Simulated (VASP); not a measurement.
Here is a VASP 6.6.1 calculation.

The input INCAR:

```
SYSTEM = NaI2
  ALGO = Normal
  DIPOL = 0.5 0.5 0.294
  EDIFF = 1E-7
  ENCUT = 520
  GGA = PE
  IDIPOL = 3
  ISIF = 2
  ISMEAR = 0
  LASPH = .True.
  LCHARG = .True.
  LDIPOL = .True.
  LELF = .True.
  LREAL = .False.
  LVACPOTAV = .True.
  LVHAR = .True.
  LWAVE = .False.
  NBANDS = 18
  NELM = 100
  PREC = Accurate
  SIGMA = 0.1
```

Contents of KPOINTS:

```
k-points
0
Gamma
  6 6 1
  0 0 0
```

The input POSCAR:

```
NaI2
1.0
    3.6705724558      0.0000000000      0.0000000000
    0.0000000000      3.6705724558      0.0000000000
    0.0000000000      0.0000000000     30.5757025600
Na I
1 2
Direct
    0.0000000000      0.0000000000      0.2943513721
    0.5000000000      0.5000000000      0.3636653906
    0.5000000000      0.5000000000      0.2250373535
```

Potentials or basis: VASP PAW PBE potentials, release 64 (Na_pv, I).

The run is started by

```bash
$ cat potpaw_PBE.64/Na_pv/POTCAR potpaw_PBE.64/I/POTCAR > POTCAR
$ mpirun -np 1 vasp_std > vasp.out
```

**Question.** What does it give for the largest force?

**Answer.** 0.004 eV/Å.

**Question.** What does it give for the work function of the upper face?

**Answer.** 5.88 eV.

**Question.** Estimate the work function of the lower face.

**Answer.** 5.88 eV.

**Question.** Estimate the band gap on the k mesh.

**Answer.** Zero (an odd number of electrons rules out a gap without spin polarisation).

Forces on the atoms (eV/Å):
```
Na   0.000  0.000  0.000
I    0.000  0.000 -0.004
I    0.000  0.000  0.004
```

Caveat: spin-orbit coupling is left out, which moves the levels of the heavy elements; an odd number of electrons without spin polarisation forces a metal; a magnetic or distorted state may lie lower.

The PBE single point behind this (3 atoms in its input) took 74 s of wall time on one MPI rank of Intel Xeon 6975P-C (Granite Rapids). The host was shared, so the time is rough.
